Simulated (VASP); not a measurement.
# Hf (P6_3/mmc) in VASP: notebook, part 2 of 2

VASP 6.6.1.

## Step 3: Single point, r2SCAN (21.47 Å³/atom)

This run uses another cell than the first one, of 21.47 Å³/atom.

Input file POSCAR:

```
Hf
1.0
    3.1546607501      0.0000000000      0.0000000000
   -1.5773303751      2.7320163499      0.0000000000
    0.0000000000      0.0000000000      4.9826833600
Hf
2
Direct
    0.3333333333      0.6666666667      0.2500000000
    0.6666666667      0.3333333333      0.7500000000
```

Input file INCAR.step1:

```
SYSTEM = Hf
ALGO     = Normal         ! electronic algorithm
EDIFF    = 1E-4           ! SCF threshold, eV
ENCUT    = 520            ! plane-wave cutoff, eV
GGA      = PE             ! functional
ISMEAR   = 0              ! smearing method
LASPH    = .TRUE.         ! aspherical terms in the spheres
LCHARG   = .FALSE.        ! write CHGCAR
LREAL    = .FALSE.        ! projectors in reciprocal space
LWAVE    = .TRUE.         ! write WAVECAR
NBANDS   = 17             ! bands
NELM     = 100            ! most SCF steps
PREC     = Accurate       ! precision mode
SIGMA    = 0.05           ! smearing width, eV
```

Input file INCAR.step2:

```
SYSTEM = Hf
ALGO     = Normal         ! electronic algorithm
EDIFF    = 1E-6           ! SCF threshold, eV
ENCUT    = 520            ! plane-wave cutoff, eV
ISIF     = 2              ! what is computed and relaxed
ISMEAR   = 0              ! smearing method
ISTART   = 1            
LASPH    = .TRUE.         ! aspherical terms in the spheres
LCHARG   = .FALSE.        ! write CHGCAR
LMIXTAU  = .TRUE.       
LREAL    = .FALSE.        ! projectors in reciprocal space
LWAVE    = .FALSE.        ! write WAVECAR
METAGGA  = R2SCAN         ! meta-GGA
NBANDS   = 17             ! bands
NELM     = 100            ! most SCF steps
PREC     = Accurate       ! precision mode
SIGMA    = 0.05           ! smearing width, eV
```

Input file KPOINTS:

```
k-points
0
G
  16 16 10
  0 0 0
```

Potentials or basis: VASP PAW PBE potentials, release 64 (Hf_pv).

Started as:

```bash
$ cat potpaw_PBE.64/Hf_pv/POTCAR > POTCAR
$ cp INCAR.step1 INCAR
$ mpirun -np 1 vasp_std > vasp.out
$ cp INCAR.step2 INCAR
$ mpirun -np 1 vasp_std > vasp.out
```

OUTCAR:

```text
SYSTEM = Hf
   EDIFF = 1E-6
   ENCUT = 520
   ISIF = 2
   ISMEAR = 0
   ISTART = 1
   LASPH = .TRUE.
   LREAL = .FALSE.
   METAGGA = R2SCAN
   NELM = 100
   PREC = Accurate

 ion  position               nearest neighbor table
   1  0.333  0.667  0.250-   2 3.09   2 3.09   2 3.09   2 3.09   2 3.09   2 3.09
   2  0.667  0.333  0.750-   1 3.09   1 3.09   1 3.09   1 3.09   1 3.09   1 3.09

  LATTYP: Found a hexagonal cell.
 ALAT       =     3.1546607501
 C/A-ratio  =     1.5794672565

  Lattice vectors:

 A1 = (   3.1546607501,   0.0000000000,   0.0000000000)
 A2 = (  -1.5773303751,   2.7320163499,   0.0000000000)
 A3 = (   0.0000000000,   0.0000000000,   4.9826833600)

Analysis of symmetry for initial positions (statically):
=====================================================================
 Subroutine PRICEL returns:
 Original cell was already a primitive cell.

 Routine SETGRP: Setting up the symmetry group for a
 hexagonal supercell.

 Subroutine GETGRP returns: Found 24 space group operations
 (whereof 12 operations were pure point group operations)
 out of a pool of 24 trial point group operations.

The static configuration has the point symmetry D_3d.
 The point group associated with its full space group is D_6h.

Analysis of symmetry for dynamics (positions and initial velocities):
=====================================================================
 Subroutine PRICEL returns:
 Original cell was already a primitive cell.

 Routine SETGRP: Setting up the symmetry group for a
 hexagonal supercell.

 Subroutine GETGRP returns: Found 24 space group operations
 (whereof 12 operations were pure point group operations)
 out of a pool of 24 trial point group operations.

The dynamic configuration has the point symmetry D_3d.
 The point group associated with its full space group is D_6h.

 Subroutine INISYM returns: Found 24 space group operations
 (whereof 12 operations are pure point group operations),
 and found     1 'primitive' translations

[... 110 lines left out ...]
   EFERMI_NEDOS =   21; number of points for ismear=-14 and -15
   IALGO  =     38    algorithm
   IMIX   =      4    mixing-type and parameters
     AMIX     =   0.40;   BMIX     =  1.00
     AMIX_MAG =   1.60;   BMIX_MAG =  1.00
  volume/ion in A,a.u.               =      21.47       144.90
  Fermi-wavevector in a.u.,A,eV,Ry     =   1.268971  2.398008 21.909295  1.610288
  Thomas-Fermi vector in A             =   2.402037
   LORBIT       =      0    0 simple, 1 ext, 2 COOP (PROOUT), +10 PAW based schemes
   METAGGA = R2SCAN    functional components
   LHFCALC =     F    Hartree Fock is set to
   AEXX    =    0.0000 exact exchange contribution
   IVDW    =     0    specifies the selected vdW correction
   LEPSILON=     F    determine dielectric tensor
   LRPA    =     F    only Hartree local field effects (RPA)
 non-spin polarized calculation
 Gauss-broadening in eV      SIGMA  =   0.05
  energy-cutoff  :      520.00
  volume of cell :       42.94
 maximum number of plane-waves:      1182
 NGX is ok and might be reduce to    24

 number of electron      19.9999996 magnetization

 Free energy of the ion-electron system (eV)
  ---------------------------------------------------
  ext. energy  EPLUGINS =         0.00000000
  ---------------------------------------------------
  free energy    TOTEN  =       -90.28466328 eV

  energy without entropy =      -90.28302168  energy(sigma->0) =      -90.28384248

 E-fermi :   5.1262     XC(G=0): -12.3615

 val. band max:        5.1155657438   @ k =   0.1250   0.0625   0.0000
 cond. band min:       5.1404824597   @ k =   0.1250   0.0625   0.1000
 fundamental gap:      0.0249167159
 Fermi energy:         5.1262018701

 k-point     1 :       0.0000    0.0000    0.0000
  band No.  band energies     occupation
      1     -27.1036      2.00000
      2     -26.2254      2.00000
      3     -26.2254      2.00000
      4     -26.0780      2.00000
      5     -26.0780      2.00000
      6     -26.0768      2.00000
[... 457 lines left out ...]
      4     -26.4266      2.00000
      5     -26.2762      2.00000
      6     -26.2655      2.00000
[... 9 lines left out ...]
     16      11.6076      0.00000
     17      11.7342      0.00000

 [... further k-points ...]
[... 5 lines left out ...]
  --------------------------------------------------------------------------------------
  -------------------------------------------------------------------------------------
  Total        1.1562792      1.1562792      1.1351981     -0.0000000     -0.0000000     -0.0000000
  in kB       43.1393952     43.1393952     42.3528841     -0.0000000     -0.0000000     -0.0000000
  external PRESSURE =      42.8772248 kB  Pullay stress =       0.0000000 kB

 VOLUME and BASIS-vectors are now :
 -----------------------------------------------------------------------------
  energy-cutoff  :      520.00
  volume of cell :       42.94
      direct lattice vectors                 reciprocal lattice vectors
     3.154660750  0.000000000  0.000000000     0.316991296  0.183015010  0.000000000
    -1.577330375  2.732016350  0.000000000     0.000000000  0.366030020  0.000000000
     0.000000000  0.000000000  4.982683360     0.000000000  0.000000000  0.200695073

 POSITION                                       TOTAL-FORCE (eV/Angst)
 -----------------------------------------------------------------------------------
     -0.00000      1.82134      1.24567        -0.000000      0.000000      0.000000
      1.57733      0.91067      3.73701         0.000000     -0.000000      0.000000
 -----------------------------------------------------------------------------------
    total drift:                               -0.000000      0.000000     -0.000000

  FREE ENERGIE OF THE ION-ELECTRON SYSTEM (eV)
  ---------------------------------------------------
  free  energy   TOTEN  =       -90.2846632827 eV

  energy  without entropy=      -90.2830216835  energy(sigma->0) =      -90.28384248
```

Run time: 4.6 min. Hardware: 1 thread of Intel Xeon Platinum 8488C (Sapphire Rapids), shared host; peak memory 0.25 GiB.

Results:

| Quantity | Value |
| --- | --- |
| Free energy | -90.2847 eV |
| Pressure | 4.3 GPa |
| Band gap on the k mesh | zero (bands 10 and 11 overlap by 1.80 eV) |

Caveat: the cell stands under pressure; the PAW data sets were made with another functional, which shifts forces and pressure a little; spin-orbit coupling is left out, which moves the levels of the heavy elements.

## Step 4: Single point, r2SCAN (17.89 Å³/atom)

This run uses another cell than the first one, of 17.89 Å³/atom.

Input file POSCAR:

```
Hf
1.0
    2.9619786748      0.0000000000      0.0000000000
   -1.4809893374      2.5651487779      0.0000000000
    0.0000000000      0.0000000000      4.7100282646
Hf
2
Direct
    0.3333333333      0.6666666667      0.2500000000
    0.6666666667      0.3333333333      0.7500000000
```

Input file INCAR.step1:

```
SYSTEM = Hf
PREC     = Accurate       ! precision mode
ENCUT    = 520            ! plane-wave cutoff, eV
ISMEAR   = 0              ! smearing method
SIGMA    = 0.05           ! smearing width, eV
LREAL    = .FALSE.        ! projectors in reciprocal space
LASPH    = .TRUE.         ! aspherical terms in the spheres
NELM     = 60             ! most SCF steps
NBANDS   = 17             ! bands
GGA      = PE             ! functional
ALGO     = Normal         ! electronic algorithm
EDIFF    = 1E-4           ! SCF threshold, eV
LWAVE    = .TRUE.         ! write WAVECAR
LCHARG   = .FALSE.        ! write CHGCAR
```

Input file INCAR.step2:

```
SYSTEM = Hf
PREC     = Accurate       ! precision mode
ENCUT    = 520            ! plane-wave cutoff, eV
EDIFF    = 1E-6           ! SCF threshold, eV
ISMEAR   = 0              ! smearing method
SIGMA    = 0.05           ! smearing width, eV
LREAL    = .FALSE.        ! projectors in reciprocal space
LASPH    = .TRUE.         ! aspherical terms in the spheres
NELM     = 60             ! most SCF steps
ALGO     = Normal         ! electronic algorithm
ISIF     = 2              ! what is computed and relaxed
LWAVE    = .FALSE.        ! write WAVECAR
LCHARG   = .FALSE.        ! write CHGCAR
METAGGA  = R2SCAN         ! meta-GGA
LMIXTAU  = .TRUE.       
NBANDS   = 17             ! bands
ISTART   = 1
```

Input file KPOINTS:

```
regular mesh
0
G
  18 18 10
  0 0 0
```

Started as:

```bash
$ cat potpaw_PBE.64/Hf_pv/POTCAR > POTCAR
$ cp INCAR.step1 INCAR
$ mpirun -np 1 vasp_std > vasp.out
$ cp INCAR.step2 INCAR
$ mpirun -np 1 vasp_std > vasp.out
```

It took 5.2 min on 1 thread of Intel Xeon Platinum 8488C (Sapphire Rapids), shared host; peak memory 0.25 GiB.

It converged, with:

| Item | Value |
| --- | --- |
| Free energy | -89.4917 eV |
| Pressure | 34.9 GPa |
| Band gap on the k mesh | zero (bands 10 and 11 overlap by 1.72 eV) |

Stress tensor (GPa, compression positive):
```
35.06  0.00  0.00
 0.00 35.06  0.00
 0.00  0.00 34.69
```

Levels at points of the mesh, in eV from the Fermi level:
```csv
k point,band 7,band 8,band 9,band 10,band 11,band 12,band 13,band 14
"(0.00, 0.00, 0.00)",-8.43,-4.65,1.33,1.33,1.46,1.67,2.48,2.48
"(0.50, 0.00, 0.00)",-3.86,-3.85,-3.18,-0.39,0.90,1.25,2.28,7.86
"(0.00, 0.00, 0.50)",-5.94,-5.94,0.04,0.04,1.23,1.23,1.23,1.23
"(0.50, 0.00, 0.50)",-4.36,-4.36,-1.53,-1.53,2.11,2.11,3.43,3.43
```

Caveat: the cell stands under pressure; the PAW data sets were made with another functional, which shifts forces and pressure a little; spin-orbit coupling is left out, which moves the levels of the heavy elements.

## Step 5: The runs side by side

| task | cell | k mesh | cutoff (eV) | gap on the mesh (eV) | pressure (GPa) |
| --- | --- | --- | --- | --- | --- |
| relaxation of shape and atoms at fixed volume | relaxed from a = 2.855, b = 2.855, c = 4.562 Å, angles 90.0, 90.0, 120.0°, 2 atoms | 18 × 18 × 10 | 600 | none | 60.8 |
| single point | a = 3.155, b = 3.155, c = 4.983 Å, angles 90.0, 90.0, 120.0°, 2 atoms | 16 × 16 × 10 | 520 | none | 4.3 |
| single point | a = 2.962, b = 2.962, c = 4.710 Å, angles 90.0, 90.0, 120.0°, 2 atoms | 18 × 18 × 10 | 520 | none | 34.9 |

Alike in all rows: level r2SCAN; potentials or basis VASP PAW PBE potentials, release 64 (Hf_pv); no spin polarisation; smearing gaussian 0.05 eV.

Caveats: the PAW data sets were made with another functional, which shifts forces and pressure a little; spin-orbit coupling is left out, which moves the levels of the heavy elements; the cell stands under pressure (at least some runs).

Total energies depend on the potentials used, so only differences within one code and one set of settings carry meaning.

The gap in the log of VASP goes by the Fermi energy; the results here count the filled bands.